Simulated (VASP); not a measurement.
# LaZr (P4/mmm) in VASP: relaxation of cell and atoms with PBE

Aim: the relaxation of cell and atoms of LaZr with PBE.

Everything below comes from runs of VASP 6.6.1. Logs are shortened: lines on timing, memory, paths and dates and some standing lists are left out, and cuts for length are marked.

### 1 The cell of the first run

The structure is tetragonal, space group P4/mmm (No. 123). The conventional cell has a = 3.633 Å, b = 3.633 Å, c = 3.740 Å, α = 90.00°, β = 90.00°, γ = 90.00°. La (site symmetry 4/mmm) has 8 Zr at 3.18 Å and 6 La at 3.63 to 3.74 Å within 4.2 Å. Zr (site symmetry 4/mmm) has 8 La at 3.18 Å and 6 Zr at 3.63 to 3.74 Å within 4.2 Å.

### 2 Relaxation of cell and atoms, PBE

INCAR

```
SYSTEM = LaZr
PREC = Accurate
ENCUT = 500
EDIFF = 1E-7
ISMEAR = 1
SIGMA = 0.0111
LREAL = .False.
LASPH = .True.
NELM = 200
ALGO = Normal
ISIF = 3
LWAVE = .False.
LCHARG = .False.
GGA = PE
IBRION = 2
NSW = 60
EDIFFG = -0.01
GGA_COMPAT = .False.
NELMIN = 4
LMAXMIX = 6
```

KPOINTS

```
regular mesh
0
Gamma
  5 5 5
  0 0 0
```

POSCAR

```
LaZr
1.0
    3.6332400000      0.0000000000      0.0000000000
    0.0000000000      3.6332400000      0.0000000000
    0.0000000000      0.0000000000      3.7397670000
La Zr
1 1
Direct
    0.5000000000      0.5000000000      0.5000000000
    0.0000000000      0.0000000000      0.0000000000
```

Potentials or basis: VASP PAW PBE potentials, release 64 (La, Zr_sv).

The run is started by

```
$ cat potpaw_PBE.64/La/POTCAR potpaw_PBE.64/Zr_sv/POTCAR > POTCAR
$ mpirun -np 1 vasp_std > vasp.out
```

OUTCAR:

```text
SYSTEM = LaZr
   PREC = Accurate
   ENCUT = 500
   EDIFF = 1E-7
   ISMEAR = 1
   LREAL = .False.
   LASPH = .True.
   NELM = 200
   ISIF = 3
   GGA = PE
   IBRION = 2
   NSW = 60
   EDIFFG = -0.01
   NELMIN = 4

 ion  position               nearest neighbor table
   1  0.500  0.500  0.500-   2 3.18   2 3.18   2 3.18   2 3.18   2 3.18   2 3.18   2 3.18   2 3.18

   2  0.000  0.000  0.000-   1 3.18   1 3.18   1 3.18   1 3.18   1 3.18   1 3.18   1 3.18   1 3.18

  LATTYP: Found a simple tetragonal cell.
 ALAT       =     3.6332400000
 C/A-ratio  =     1.0293201110

  Lattice vectors:

 A1 = (   3.6332400000,   0.0000000000,   0.0000000000)
 A2 = (   0.0000000000,   3.6332400000,   0.0000000000)
 A3 = (   0.0000000000,   0.0000000000,   3.7397670000)

Analysis of symmetry for initial positions (statically):
=====================================================================
 Subroutine PRICEL returns:
 Original cell was already a primitive cell.

 Routine SETGRP: Setting up the symmetry group for a
 simple tetragonal supercell.

 Subroutine GETGRP returns: Found 16 space group operations
 (whereof 16 operations were pure point group operations)
 out of a pool of 16 trial point group operations.

The static configuration has the point symmetry D_4h.

Analysis of symmetry for dynamics (positions and initial velocities):
=====================================================================
 Subroutine PRICEL returns:
 Original cell was already a primitive cell.

 Routine SETGRP: Setting up the symmetry group for a
 simple tetragonal supercell.

 Subroutine GETGRP returns: Found 16 space group operations
 (whereof 16 operations were pure point group operations)
 out of a pool of 16 trial point group operations.

The dynamic configuration has the point symmetry D_4h.

 Subroutine INISYM returns: Found 16 space group operations
 (whereof 16 operations are pure point group operations),
 and found     1 'primitive' translations

----------------------------------------------------------------------------------------

                                     Primitive cell

  volume of cell :      49.3665

  direct lattice vectors                    reciprocal lattice vectors
     3.633240000  0.000000000  0.000000000     0.275236428  0.000000000  0.000000000
     0.000000000  3.633240000  0.000000000     0.000000000  0.275236428  0.000000000
     0.000000000  0.000000000  3.739767000     0.000000000  0.000000000  0.267396338

  length of vectors
     3.633240000  3.633240000  3.739767000     0.275236428  0.275236428  0.267396338

  position of ions in fractional coordinates (direct lattice)
     0.500000000  0.500000000  0.500000000
     0.000000000  0.000000000  0.000000000

  ion indices of the primitive-cell ions
   primitive index   ion index
                 1           1
                 2           2

----------------------------------------------------------------------------------------

 KPOINTS: regular mesh

Automatic generation of k-mesh.
 Grid dimensions read from file:
 generate k-points for:    5    5    5

 Generating k-lattice:

  Cartesian coordinates                     Fractional coordinates (reciprocal lattice)
     0.055047286  0.000000000  0.000000000     0.200000000  0.000000000  0.000000000
     0.000000000  0.055047286  0.000000000     0.000000000  0.200000000  0.000000000
     0.000000000  0.000000000  0.053479268     0.000000000  0.000000000  0.200000000

  Length of vectors
     0.055047286  0.055047286  0.053479268

  Shift w.r.t. Gamma in fractional coordinates (k-lattice)
     0.000000000  0.000000000  0.000000000

 Subroutine IBZKPT returns following result:
 ===========================================

 Found     18 irreducible k-points:

 Following reciprocal coordinates:
            Coordinates               Weight
  0.000000  0.000000  0.000000      1.000000
  0.200000  0.000000  0.000000      4.000000
  0.400000  0.000000  0.000000      4.000000
  0.200000  0.200000  0.000000      4.000000
  0.400000  0.200000  0.000000      8.000000
  0.400000  0.400000  0.000000      4.000000
[... 10 lines left out ...]
  0.400000  0.200000  0.400000     16.000000
  0.400000  0.400000  0.400000      8.000000
   k-points           NKPTS =     18   k-points in BZ     NKDIM =     18   number of bands    NBANDS=     15
   number of dos      NEDOS =    301   number of ions     NIONS =      2
   total plane-waves  NPLWV =  21952
   dimension x,y,z NGX =    28 NGY =   28 NGZ =   28
   dimension x,y,z NGXF=    56 NGYF=   56 NGZF=   56
   ions per type =               1   1
   NGX,Y,Z   is equivalent  to a cutoff of  12.81, 12.81, 12.45 a.u.
   NGXF,Y,Z  is equivalent  to a cutoff of  25.62, 25.62, 24.89 a.u.
 SYSTEM =  LaZr
   PREC   = accura    normal or accurate (medium, high low for compatibility)
   ISTART =      0    job   : 0-new  1-cont  2-samecut
   ICHARG =      2    charge: 1-file 2-atom 10-const
   ISPIN  =      1    spin polarized calculation?
   LNONCOLLINEAR =      F non collinear calculations
   LSORBIT =      F    spin-orbit coupling
   LASPH  =      T    aspherical Exc in radial PAW
   ENCUT  =  500.0 eV  36.75 Ry    6.06 a.u.   6.62  6.62  6.82*2*pi/ulx,y,z
   NELM   =    200;   NELMIN=  4; NELMDL= -5     # of ELM steps
   EDIFF  = 0.1E-06   stopping-criterion for ELM
   LREAL  =      F    real-space projection
   EDIFFG = -.1E-01   stopping-criterion for IOM
   NSW    =     60    number of steps for IOM
   IBRION =      2    ionic relax: 0-MD 1-quasi-New 2-CG
   NFREE  =      1    steps in history (QN), initial steepest desc. (CG)
   ISIF   =      3    stress and relaxation
   ISYM   =      2    0-nonsym 1-usesym 2-fastsym
   POTIM  = 0.5000    time-step for ionic-motion
   TEBEG  =    0.0;   TEEND  =   0.0 temperature during run
   PSTRESS=    0.0 pullay stress
   NELECT =      23.0000    total number of electrons
   NUPDOWN=      -1.0000    fix difference up-down
   EMIN   =  10.00;   EMAX   =-10.00  energy-range for DOS
   EFERMI =   0.00;   METHOD = LEGACY
   ISMEAR =     1;   SIGMA  =   0.01  broadening in eV -4-tet -1-fermi 0-gaus
   EFERMI_NEDOS =   21; number of points for ismear=-14 and -15
   IALGO  =     38    algorithm
   IMIX   =      4    mixing-type and parameters
     AMIX     =   0.40;   BMIX     =  1.00
     AMIX_MAG =   1.60;   BMIX_MAG =  1.00
  volume/ion in A,a.u.               =      24.68       166.57
  Fermi-wavevector in a.u.,A,eV,Ry     =   1.269131  2.398310 21.914824  1.610694
  Thomas-Fermi vector in A             =   2.402189
   LORBIT       =      0    0 simple, 1 ext, 2 COOP (PROOUT), +10 PAW based schemes
   GGA     = PE    functional components
   LHFCALC =     F    Hartree Fock is set to
   AEXX    =    0.0000 exact exchange contribution
   IVDW    =     0    specifies the selected vdW correction
   LEPSILON=     F    determine dielectric tensor
   LRPA    =     F    only Hartree local field effects (RPA)
 conjugate gradient relaxation of ions
 non-spin polarized calculation
 Methfessel and Paxton  Order N= 1 SIGMA  =   0.01
  energy-cutoff  :      500.00
  volume of cell :       49.37
 maximum number of plane-waves:      1273
 NGX is ok and might be reduce to    28

--------------------------------------- Ionic step        1  -------------------------------------------

 number of electron      23.0000001 magnetization

 Free energy of the ion-electron system (eV)
  ---------------------------------------------------
  ext. energy  EPLUGINS =         0.00000000
  ---------------------------------------------------
  free energy    TOTEN  =       -12.59872784 eV

  energy without entropy =      -12.59836851  energy(sigma->0) =      -12.59860807

 E-fermi :  10.4495     XC(G=0): -11.0859

 val. band max:       10.4473978833   @ k =   0.4000   0.2000   0.2000
 cond. band min:      10.4881132822   @ k =   0.4000   0.0000   0.2000
 fundamental gap:      0.0407153989
 Fermi energy:        10.4494877864

 k-point     1 :       0.0000    0.0000    0.0000
  band No.  band energies     occupation
      1     -38.2860      2.00000
      2     -21.5419      2.00000
      3     -16.3419      2.00000
      4     -16.3214      2.00000
      5     -16.3214      2.00000
      6      -5.0202      2.00000
      7      -4.9471      2.00000
      8      -4.9471      2.00000
      9       6.3741      2.00000
     10       7.4289      2.00000
     11       7.5017      2.00000
     12      11.4485      0.00000
     13      11.4485      0.00000
     14      11.7371      0.00000
     15      13.1019      0.00000
[... 470 lines left out ...]
 POSITION                                       TOTAL-FORCE (eV/Angst)
 -----------------------------------------------------------------------------------
      1.87984      1.87984      2.02400         0.000000      0.000000      0.000000
      0.00000      0.00000      0.00000         0.000000     -0.000000      0.000000
 -----------------------------------------------------------------------------------
    total drift:                               -0.000000      0.000000      0.000000

  FREE ENERGIE OF THE ION-ELECTRON SYSTEM (eV)
  ---------------------------------------------------
  free  energy   TOTEN  =       -12.8365838548 eV

  energy  without entropy=      -12.8364480726  energy(sigma->0) =      -12.83653859

--------------------------------------- Ionic step        6  -------------------------------------------

 number of electron      22.9999998 magnetization

 Free energy of the ion-electron system (eV)
  ---------------------------------------------------
  ext. energy  EPLUGINS =         0.00000000
  ---------------------------------------------------
  free energy    TOTEN  =       -12.83676801 eV

  energy without entropy =      -12.83667721  energy(sigma->0) =      -12.83673774

 E-fermi :   8.7431     XC(G=0): -10.4244

 val. band max:        8.7256928848   @ k =   0.4000   0.0000   0.4000
 cond. band min:       8.7463486536   @ k =   0.2000   0.2000   0.2000
 fundamental gap:      0.0206557688
 Fermi energy:         8.7430931104

 k-point     1 :       0.0000    0.0000    0.0000
  band No.  band energies     occupation
      1     -40.2811      2.00000
      2     -23.3867      2.00000
      3     -18.3225      2.00000
      4     -18.2586      2.00000
      5     -18.2586      2.00000
      6      -7.0087      2.00000
      7      -6.8565      2.00000
      8      -6.8565      2.00000
      9       4.6011      2.00000
     10       6.3167      2.00000
     11       6.4912      2.00000
     12       9.6128      0.00000
     13       9.6128      0.00000
     14      10.2475      0.00000
     15      11.1730      0.00000
[... 326 lines left out ...]
 POSITION                                       TOTAL-FORCE (eV/Angst)
 -----------------------------------------------------------------------------------
      1.87645      1.87645      2.02982         0.000000      0.000000      0.000000
      0.00000      0.00000      0.00000         0.000000     -0.000000      0.000000
 -----------------------------------------------------------------------------------
    total drift:                               -0.000000      0.000000      0.000000

  FREE ENERGIE OF THE ION-ELECTRON SYSTEM (eV)
  ---------------------------------------------------
  free  energy   TOTEN  =       -12.8367680099 eV

  energy  without entropy=      -12.8366772134  energy(sigma->0) =      -12.83673774

 reached required accuracy - stopping structural energy minimisation
```

It took 58 s on 1 thread of Intel Xeon 8481C, shared host; peak memory 0.18 GiB.

What came out:

| Property | Result |
| --- | --- |
| Free energy | -12.8368 eV |
| Relaxed volume | 28.59 Å³/atom |
| Relaxed cell | a = 3.753 Å, b = 3.753 Å, c = 4.060 Å, α = 90.00°, β = 90.00°, γ = 90.00° |
| Space group after relaxing (to 0.1 Å) | P4/mmm (No. 123) |
| Energy gained by relaxing | 119.0 meV/atom |
| Ionic steps | 6 |
| Pressure after relaxing | 0.0 GPa |
| Band gap on the k mesh | zero (an odd number of electrons rules out a gap without spin polarisation) |

The path:
```csv
step,energy change (eV),largest force (eV/Å),pressure (GPa),volume (Å³)
1,0.0000,0.0000,9.67,49.37
2,-0.2008,0.0000,-2.89,60.78
3,-0.2313,0.0000,-0.15,57.42
4,-0.2364,0.0000,-0.07,57.30
5,-0.2379,0.0000,0.01,57.22
6,-0.2380,0.0000,0.04,57.18
```

Final structure:
```cif
data_structure
_symmetry_space_group_name_H-M 'P 1'
_symmetry_Int_Tables_number 1
_cell_length_a 3.7529
_cell_length_b 3.7529
_cell_length_c 4.0596
_cell_angle_alpha 90.000
_cell_angle_beta 90.000
_cell_angle_gamma 90.000
_cell_volume 57.18
loop_
_atom_site_label
_atom_site_type_symbol
_atom_site_fract_x
_atom_site_fract_y
_atom_site_fract_z
_atom_site_occupancy
La1 La 0.50000 0.50000 0.50000 1
Zr1 Zr 0.00000 0.00000 0.00000 1
```

Caveat: the volume moved by over 15 % at a fixed basis, so the end points are rough; spin-orbit coupling is left out, which moves the levels of the heavy elements.

The gap in the log of VASP goes by the Fermi energy; the results here count the filled bands.